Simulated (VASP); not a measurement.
Crystal: CdO.

```
Cd O
1.0
     0.00000    2.36099    2.36099
     2.36099    0.00000    2.36099
     2.36099    2.36099    0.00000
Cd O
1 1
Direct
  0.00000 0.00000 0.00000
  0.50000 0.50000 0.50000
```

```yaml
Program: VASP 6.6.1
Task: relaxation of cell and atoms
Functional: LDA
Potentials_or_basis: VASP PAW LDA potentials, release 64 (Cd_sv_GW, O)
Cutoff: 700 eV
k_mesh: 16 × 16 × 16
Occupations: gaussian, width 0.1 eV
Spin: no spin polarisation
```

At the start: pressure -7.9 GPa; volume 13.16 Å³/atom.

Task: How do energy, volume and symmetry change on relaxing?

Result: Over 3 steps the energy falls by 18.4 meV/atom and the volume is 12.46 Å³/atom (-5.4 %); space group Fm-3m (No. 225, to 0.1 Å) before and after.

Step by step:
```
step  energy change (eV)  largest force (eV/Å)  pressure (GPa)  volume (Å³)
   1              0.0000                0.0000           -7.89        26.32
   2             -0.0158                0.0000            7.09        23.93
   3             -0.0367                0.0000           -0.02        24.91
```

Final structure:
```xyz
2
Lattice="0.0000 2.3181 2.3181 2.3181 0.0000 2.3181 2.3181 2.3181 0.0000" Properties=species:S:1:pos:R:3 pbc="T T T"
Cd    0.0000    0.0000    0.0000
O     2.3181    2.3181    2.3181
```

The LDA cell relaxation behind this (2 atoms in its input) took 4.2 min of wall time on one MPI rank of AMD EPYC 7R43 (Zen 3). Command: `mpirun -np 1 vasp_std > vasp.out`. The host was shared with other jobs.
